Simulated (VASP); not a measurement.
# Os (Pm-3m) in VASP: further runs

Aim: see how the results for Os move with the level of theory and the settings. Levels: PBE, LDA. Tasks: single point.

Everything below comes from runs of VASP 6.6.1. Logs are shortened: lines on timing, memory, paths and dates and some standing lists are left out, and cuts for length are marked.

## Step 1: The cell of the first run

Symmetry: Pm-3m, No. 221, cubic system. The conventional cell has a = 2.557 Å, b = 2.557 Å, c = 2.557 Å, α = 90.00°, β = 90.00°, γ = 90.00°. Os (site symmetry m-3m) has 6 Os at 2.56 Å within 3.4 Å.

## Step 2: Single point, PBE

Input file INCAR:

```
PREC     = Accurate       # precision mode
ENCUT    = 520            # plane-wave cutoff, eV
EDIFF    = 1E-6           # SCF threshold, eV
ISMEAR   = -1             # smearing method
SIGMA    = 0.05           # smearing width, eV
LREAL    = False          # projectors in reciprocal space
LASPH    = True           # aspherical terms in the spheres
NELM     = 60             # most SCF steps
ALGO     = Normal         # electronic algorithm
ISIF     = 2              # what is computed and relaxed
LWAVE    = False          # write WAVECAR
LCHARG   = False          # write CHGCAR
GGA      = PE             # functional
NBANDS   = 10             # bands
```

Input file KPOINTS:

```
regular mesh
0
Gamma
  15 15 15
```

Input file POSCAR:

```
Os
1.0
    2.5574094138      0.0000000000      0.0000000000
    0.0000000000      2.5574094138      0.0000000000
    0.0000000000      0.0000000000      2.5574094138
Os
1
Direct
    0.0000000000      0.0000000000      0.0000000000
```

Potentials or basis: VASP PAW PBE potentials, release 64 (Os).

Launch:

```console
> cat potpaw_PBE.64/Os/POTCAR > POTCAR
> mpirun -np 1 vasp_std > vasp.out
```

OUTCAR:

```text
PREC = Accurate
   ENCUT = 520
   EDIFF = 1E-6
   ISMEAR = -1
   LREAL = False
   LASPH = True
   NELM = 60
   ISIF = 2
   GGA = PE

 ion  position               nearest neighbor table
   1  0.000  0.000  0.000-

  LATTYP: Found a simple cubic cell.
 ALAT       =     2.5574094138

  Lattice vectors:

 A1 = (   2.5574094138,   0.0000000000,   0.0000000000)
 A2 = (   0.0000000000,   2.5574094138,   0.0000000000)
 A3 = (   0.0000000000,   0.0000000000,   2.5574094138)

Analysis of symmetry for initial positions (statically):
=====================================================================
 Subroutine PRICEL returns:
 Original cell was already a primitive cell.

 Routine SETGRP: Setting up the symmetry group for a
 simple cubic supercell.

 Subroutine GETGRP returns: Found 48 space group operations
 (whereof 48 operations were pure point group operations)
 out of a pool of 48 trial point group operations.

The static configuration has the point symmetry O_h .

Analysis of symmetry for dynamics (positions and initial velocities):
=====================================================================
 Subroutine PRICEL returns:
 Original cell was already a primitive cell.

 Routine SETGRP: Setting up the symmetry group for a
 simple cubic supercell.

 Subroutine GETGRP returns: Found 48 space group operations
 (whereof 48 operations were pure point group operations)
 out of a pool of 48 trial point group operations.

The dynamic configuration has the point symmetry O_h .

 Subroutine INISYM returns: Found 48 space group operations
 (whereof 48 operations are pure point group operations),
 and found     1 'primitive' translations

----------------------------------------------------------------------------------------

                                     Primitive cell

  volume of cell :      16.7263

  direct lattice vectors                    reciprocal lattice vectors
     2.557409414  0.000000000  0.000000000     0.391020693  0.000000000  0.000000000
     0.000000000  2.557409414  0.000000000     0.000000000  0.391020693  0.000000000
     0.000000000  0.000000000  2.557409414     0.000000000  0.000000000  0.391020693

  length of vectors
     2.557409414  2.557409414  2.557409414     0.391020693  0.391020693  0.391020693

  position of ions in fractional coordinates (direct lattice)
     0.000000000  0.000000000  0.000000000

  ion indices of the primitive-cell ions
   primitive index   ion index
                 1           1

----------------------------------------------------------------------------------------

 KPOINTS: regular mesh

Automatic generation of k-mesh.
 Grid dimensions read from file:
 generate k-points for:   15   15   15

 Generating k-lattice:

  Cartesian coordinates                     Fractional coordinates (reciprocal lattice)
     0.026068046  0.000000000  0.000000000     0.066666667  0.000000000  0.000000000
     0.000000000  0.026068046  0.000000000     0.000000000  0.066666667  0.000000000
     0.000000000  0.000000000  0.026068046     0.000000000  0.000000000  0.066666667

  Length of vectors
     0.026068046  0.026068046  0.026068046

  Shift w.r.t. Gamma in fractional coordinates (k-lattice)
     0.000000000  0.000000000  0.000000000

 Subroutine IBZKPT returns following result:
 ===========================================

 Found    120 irreducible k-points:

 Following reciprocal coordinates:
            Coordinates               Weight
  0.000000  0.000000  0.000000      1.000000
  0.066667  0.000000  0.000000      6.000000
  0.133333  0.000000  0.000000      6.000000
  0.200000  0.000000  0.000000      6.000000
  0.266667  0.000000  0.000000      6.000000
  0.333333  0.000000  0.000000      6.000000
[... 16 lines left out ...]
  0.266667  0.200000  0.000000     24.000000
  0.333333  0.200000  0.000000     24.000000
 [... further k-points ...]
   k-points           NKPTS =    120   k-points in BZ     NKDIM =    120   number of bands    NBANDS=     10
   number of dos      NEDOS =    301   number of ions     NIONS =      1
   total plane-waves  NPLWV =   8000
   dimension x,y,z NGX =    20 NGY =   20 NGZ =   20
   dimension x,y,z NGXF=    40 NGYF=   40 NGZF=   40
   ions per type =               1
   NGX,Y,Z   is equivalent  to a cutoff of  13.00, 13.00, 13.00 a.u.
   NGXF,Y,Z  is equivalent  to a cutoff of  26.00, 26.00, 26.00 a.u.
 SYSTEM =  unknown system
   PREC   = accura    normal or accurate (medium, high low for compatibility)
   ISTART =      0    job   : 0-new  1-cont  2-samecut
   ICHARG =      2    charge: 1-file 2-atom 10-const
   ISPIN  =      1    spin polarized calculation?
   LNONCOLLINEAR =      F non collinear calculations
   LSORBIT =      F    spin-orbit coupling
   LASPH  =      T    aspherical Exc in radial PAW
   ENCUT  =  520.0 eV  38.22 Ry    6.18 a.u.   4.76  4.76  4.76*2*pi/ulx,y,z
   NELM   =     60;   NELMIN=  2; NELMDL= -5     # of ELM steps
   EDIFF  = 0.1E-05   stopping-criterion for ELM
   LREAL  =      F    real-space projection
   EDIFFG = 0.1E-04   stopping-criterion for IOM
   NSW    =      0    number of steps for IOM
   IBRION =     -1    ionic relax: 0-MD 1-quasi-New 2-CG
   NFREE  =      0    steps in history (QN), initial steepest desc. (CG)
   ISIF   =      2    stress and relaxation
   ISYM   =      2    0-nonsym 1-usesym 2-fastsym
   POTIM  = 0.5000    time-step for ionic-motion
   TEBEG  =    0.0;   TEEND  =   0.0 temperature during run
   PSTRESS=    0.0 pullay stress
   NELECT =       8.0000    total number of electrons
   NUPDOWN=      -1.0000    fix difference up-down
   EMIN   =  10.00;   EMAX   =-10.00  energy-range for DOS
   EFERMI =   0.00;   METHOD = LEGACY
   ISMEAR =    -1;   SIGMA  =   0.05  broadening in eV -4-tet -1-fermi 0-gaus
   EFERMI_NEDOS =   21; number of points for ismear=-14 and -15
   IALGO  =     38    algorithm
   IMIX   =      4    mixing-type and parameters
     AMIX     =   0.40;   BMIX     =  1.00
     AMIX_MAG =   1.60;   BMIX_MAG =  1.00
  volume/ion in A,a.u.               =      16.73       112.87
  Fermi-wavevector in a.u.,A,eV,Ry     =   1.280279  2.419376 22.301499  1.639114
  Thomas-Fermi vector in A             =   2.412716
   LORBIT       =      0    0 simple, 1 ext, 2 COOP (PROOUT), +10 PAW based schemes
   GGA     = PE    functional components
   LHFCALC =     F    Hartree Fock is set to
   AEXX    =    0.0000 exact exchange contribution
   IVDW    =     0    specifies the selected vdW correction
   LEPSILON=     F    determine dielectric tensor
   LRPA    =     F    only Hartree local field effects (RPA)
 non-spin polarized calculation
  energy-cutoff  :      520.00
  volume of cell :       16.73
 maximum number of plane-waves:       466
 NGX is ok and might be reduce to    20
   NGX =  9   NGY =  9   NGZ =  9

 number of electron       7.9999998 magnetization

 Free energy of the ion-electron system (eV)
  ---------------------------------------------------
  ext. energy  EPLUGINS =         0.00000000
  ---------------------------------------------------
  free energy    TOTEN  =        -9.74702936 eV

  energy without entropy =       -9.73581402  energy(sigma->0) =       -9.74142169

 E-fermi :   7.1563     XC(G=0): -12.8712

 val. band max:        7.1504822336   @ k =   0.4667   0.0667   0.0000
 cond. band min:       7.1758213176   @ k =   0.3333   0.3333   0.0000
 fundamental gap:      0.0253390840
 Fermi energy:         7.1563399479

 k-point     1 :       0.0000    0.0000    0.0000
  band No.  band energies     occupation
      1      -2.2710      2.00000
      2       1.2358      2.00000
      3       1.2358      2.00000
      4       9.4109      0.00000
      5       9.4109      0.00000
      6       9.4109      0.00000
      7      22.6455      0.00000
      8      22.6455      0.00000
      9      22.6455      0.00000
     10      28.6950      0.00000

 k-point     2 :       0.0667    0.0000    0.0000
  band No.  band energies     occupation
      1      -2.1266      2.00000
      2       1.2687      2.00000
      3       1.3829      2.00000
      4       9.2246      0.00000
      5       9.2246      0.00000
      6       9.4247      0.00000
      7      21.7620      0.00000
      8      22.9347      0.00000
      9      22.9347      0.00000
     10      29.3226      0.00000

 k-point     3 :       0.1333    0.0000    0.0000
  band No.  band energies     occupation
      1      -1.7259      2.00000
      2       1.3629      2.00000
      3       1.8290      2.00000
      4       8.7330      0.00000
      5       8.7330      0.00000
      6       9.4642      0.00000
      7      19.9872      0.00000
      8      23.7252      0.00000
      9      23.7252      0.00000
     10      28.7570      0.00000

 k-point     4 :       0.2000    0.0000    0.0000
  band No.  band energies     occupation
      1      -1.1536      2.00000
      2       1.5056      2.00000
      3       2.5715      2.00000
      4       8.0836      0.00000
      5       8.0836      0.00000
      6       9.5228      0.00000
      7      18.1368      0.00000
      8      24.8438      0.00000
      9      24.8438      0.00000
     10      26.9587      0.00000
[... 222 lines left out ...]
 k-point    22 :       0.2000    0.2000    0.0000
  band No.  band energies     occupation
      1      -0.0639      2.00000
      2       2.3389      2.00000
      3       3.2866      2.00000
      4       6.6855      1.99984
      5       8.0914      0.00000
      6       8.4099      0.00000
      7      19.8196      0.00000
      8      20.0124      0.00000
      9      27.1645      0.00000
     10      27.1728      0.00000

 k-point    23 :       0.2667    0.2000    0.0000
  band No.  band energies     occupation
      1       0.5028      2.00000
      2       2.6026      2.00000
      3       3.9973      2.00000
      4       6.3051      2.00000
      5       7.5735      0.00048
      6       8.3821      0.00000
      7      18.0777      0.00000
      8      20.9095      0.00000
      9      26.4749      0.00000
     10      28.5039      0.00000

 k-point    24 :       0.3333    0.2000    0.0000
  band No.  band energies     occupation
      1       1.0297      2.00000
      2       2.7710      2.00000
      3       4.2290      2.00000
      4       6.8352      1.99675
      5       7.0319      1.84658
      6       8.4593      0.00000
      7      16.4856      0.00000
      8      21.9053      0.00000
      9      25.6515      0.00000
     10      29.8494      0.00000

 [... further k-points ...]
[... 5 lines left out ...]
  --------------------------------------------------------------------------------------
  -------------------------------------------------------------------------------------
  Total       -0.0357013     -0.0357013     -0.0357013      0.0000000      0.0000000      0.0000000
  in kB       -3.4197437     -3.4197437     -3.4197437      0.0000000      0.0000000      0.0000000
  external PRESSURE =      -3.4197437 kB  Pullay stress =       0.0000000 kB

 VOLUME and BASIS-vectors are now :
 -----------------------------------------------------------------------------
  energy-cutoff  :      520.00
  volume of cell :       16.73
      direct lattice vectors                 reciprocal lattice vectors
     2.557409414  0.000000000  0.000000000     0.391020693  0.000000000  0.000000000
     0.000000000  2.557409414  0.000000000     0.000000000  0.391020693  0.000000000
     0.000000000  0.000000000  2.557409414     0.000000000  0.000000000  0.391020693

 POSITION                                       TOTAL-FORCE (eV/Angst)
 -----------------------------------------------------------------------------------
      0.00000      0.00000      0.00000         0.000000      0.000000      0.000000
 -----------------------------------------------------------------------------------
    total drift:                               -0.000000     -0.000000     -0.000000

  FREE ENERGIE OF THE ION-ELECTRON SYSTEM (eV)
  ---------------------------------------------------
  free  energy   TOTEN  =        -9.7470293585 eV

  energy  without entropy=       -9.7358140222  energy(sigma->0) =       -9.74142169
```

It took 22 s on 1 thread of AMD EPYC 7R43 (Zen 3), shared host; peak memory 0.1 GiB.

What came out:

```
Free energy            : -9.7470 eV
Pressure               : -0.3 GPa
Band gap on the k mesh : zero (band 4 reaches 11.70 eV, above the bottom of band 5 at 6.07 eV)
```

Caveat: spin-orbit coupling is left out, which moves the levels of the heavy elements.

## Step 3: Single point, LDA

Input file INCAR:

```
SYSTEM = Os
PREC = Accurate ; ENCUT = 520
EDIFF = 1E-6 ; ISMEAR = -1
SIGMA = 0.05 ; LREAL = .FALSE.
LASPH = .TRUE. ; NELM = 60
ALGO = Normal ; ISIF = 2
LWAVE = .FALSE. ; LCHARG = .TRUE.
LELF = .TRUE. ; LVHAR = .TRUE.
NBANDS = 10
```

Input file KPOINTS:

```
regular mesh
0
G
  15 15 15
  0 0 0
```

POSCAR is that of step 2.

Potentials or basis: VASP PAW LDA potentials, release 64 (Os).

Launch:

```console
> cat potpaw_LDA.64/Os/POTCAR > POTCAR
> mpirun -np 1 vasp_std > vasp.out
```

Wall time 22 s (1 thread of AMD EPYC 7R43 (Zen 3), shared host); peak memory 0.09 GiB.

It converged, with:

```yaml
Free_energy: -11.0479 eV
Pressure: -13.4 GPa
Band_gap_on_the_k_mesh: zero (band 4 reaches 11.58 eV, above the bottom of band 5 at 5.94 eV)
```

Levels at points of the mesh, in eV from the Fermi level:
| k point | band 1 | band 2 | band 3 | band 4 | band 5 | band 6 | band 7 | band 8 | band 9 |
| --- | --- | --- | --- | --- | --- | --- | --- | --- | --- |
| (0.00, 0.00, 0.00) | -9.37 | -5.91 | -5.91 | 2.25 | 2.25 | 2.25 | 15.50 | 15.50 | 15.50 |

Caveat: spin-orbit coupling is left out, which moves the levels of the heavy elements.
